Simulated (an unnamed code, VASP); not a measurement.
# H in VASP and in the unnamed code

```
H
1.0
     1.93926   -3.23067    0.00000
     1.93926    3.23067    0.00000
     0.00000    0.00000    5.21609
H
4
Direct
  0.66980 0.33020 0.17801
  0.33020 0.66980 0.67801
  0.33020 0.66980 0.82199
  0.66980 0.33020 0.32199
```

Alike in both runs: functional PBE; k mesh 8 × 8 × 6; occupations gaussian, width 0.02 eV; no spin polarisation.

The unnamed code relaxed the structure, and its values are those at the end. VASP's run is a single point on that final structure, the one shown.

|  | VASP | unnamed code |
| --- | --- | --- |
| version | VASP 6.6.1 | unnamed code |
| potentials or method | VASP PAW PBE potentials, release 64 (H) | scalar-relativistic, plane waves, PAW |
| plane-wave cutoff (eV) | 520 | 420 |
| valence electrons in the cell | 4 | 4 |

VASP gave:

- gap on the k mesh at the Fermi level (eV): 9.17
- least direct gap on the mesh (eV): 9.18
- pressure (GPa): -0.2
- rms of the force components (eV/Å): 0.011

Which values does the unnamed code return?

gap on the k mesh at the Fermi level (eV): 9.17; least direct gap on the mesh (eV): 9.18; pressure (GPa): 0.0; rms of the force components (eV/Å): 0.005.

How long it took:

|  | VASP | unnamed code |
| --- | --- | --- |
| wall time | not given | 27 s |
| run on | 1 core | 1 thread |
| processor | Intel Xeon 6975P-C (Granite Rapids) | Intel Xeon at 2.5 GHz (Skylake/Cascade Lake) |
| launch command | `mpirun -np 1 vasp_std > vasp.out` | `dft run input.yaml --threads 1 --pin off --max-ram 2560MiB --backend cpu --events-out ev --progress --plain --runs-dir out` |

Each run was timed once on a shared host, so it is rough. The unnamed code's time covers its whole relaxation, of 6 steps. The unnamed code was a development build. These times show the scale of the cost.
